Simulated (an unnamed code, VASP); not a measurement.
Given: the input of a run of VASP 6.6.1 on MgGe2.

File INCAR:

```
SYSTEM = MgGe2
PREC = Accurate ; ENCUT = 520
EDIFF = 1E-6 ; ISMEAR = -1
SIGMA = 0.05 ; LREAL = .FALSE.
LASPH = .TRUE. ; NELM = 60
ALGO = Normal ; ISIF = 2
LWAVE = .FALSE. ; LCHARG = .FALSE.
GGA = PE ; NBANDS = 39
```

KPOINTS

```
Automatic mesh
0
G
  8 8 5
  0 0 0
```

POSCAR

```
MgGe2
1.0
    5.5580521915     -1.8620969928      0.0000000000
    5.5580521915      1.8620969928      0.0000000000
   -3.2389343958      0.0000000000      6.0475617423
Ge Mg
4 2
Direct
    0.5292340000      0.5292340000      0.2936210000
    0.4707660000      0.4707660000      0.7063790000
    0.8803900000      0.8803900000      0.9854400000
    0.1196100000      0.1196100000      0.0145600000
    0.8152860000      0.8152860000      0.3492530000
    0.1847140000      0.1847140000      0.6507470000
```

Potentials or basis: VASP PAW PBE potentials, release 64 (Ge_d, Mg).

Launch:

```bash
$ cat potpaw_PBE.64/Ge_d/POTCAR potpaw_PBE.64/Mg/POTCAR > POTCAR
$ mpirun -np 1 vasp_std > vasp.out
```

Task: Translate it to the unnamed code. Potentials there: unnamed-code PAW.

Result: As run (the cutoff follows the program's own potentials):

File input.yaml:

```yaml
crystal:
  lattice:
    - [5.5580521915, -1.8620969928, 0.0]
    - [5.5580521915, 1.8620969928, 0.0]
    - [-3.2389343958, 0.0, 6.0475617423]
  atoms:
    - { symbol: Ge, position: [0.529234, 0.529234, 0.293621] }
    - { symbol: Ge, position: [0.470766, 0.470766, 0.706379] }
    - { symbol: Ge, position: [0.88039, 0.88039, 0.98544] }
    - { symbol: Ge, position: [0.11961, 0.11961, 0.01456] }
    - { symbol: Mg, position: [0.815286, 0.815286, 0.349253] }
    - { symbol: Mg, position: [0.184714, 0.184714, 0.650747] }
hamiltonian:
  xc: pbe
  pseudopotentials: { kind: paw }
kpoints:
  mp_grid: { grid: [8, 8, 5] }
scf:
  occupations: { method: fermi_dirac, width: 0.05 }
output:
  forces: true
  stress: true
  eigenvalues: true
```

Potentials or basis: unnamed-code PAW.

Launch:

```sh
$ dft run input.yaml --threads 2 --pin off --max-ram 5120MiB --backend cpu --events-out ev --progress --plain --runs-dir out
```

Both were run:

|  | VASP | unnamed code | unnamed code less VASP |
| --- | --- | --- | --- |
| gap on the k mesh at the Fermi level (eV) | none | none | - |
| pressure (GPa) | -1.5 | -1.4 | +0.10 |
| traceless stress, the component that is largest in VASP (GPa) | 0.62 | 0.61 | -0.005 |
| rms of the force components (eV/Å) | 0.044 | 0.048 | +0.0033 |

Atom by atom the forces differ by 0.006 eV/Å (rms over components). A gap of «none» marks a metal or a gap that the smearing closes. The functional is the same, so the differences come from potentials, cutoffs and numerics. VASP's potentials hold 60 valence electrons a cell and the unnamed code's 76, so a difference there can come from the potentials and not from the codes.

Cost of the runs:

|  | VASP | unnamed code |
| --- | --- | --- |
| wall time | not given | 29 s |
| run on | 1 core | 2 threads |
| processor | Intel Xeon 8259CL | Intel Xeon at 2.5 GHz (Skylake/Cascade Lake) |
| launch command | `mpirun -np 1 vasp_std > vasp.out` | `dft run input.yaml --threads 2 --pin off --max-ram 5120MiB --backend cpu --events-out ev --progress --plain --runs-dir out` |

Each run was timed once on a shared host, so it is rough. A time includes anything else that the run computed. The unnamed code was a development build. These times show the scale of the cost.
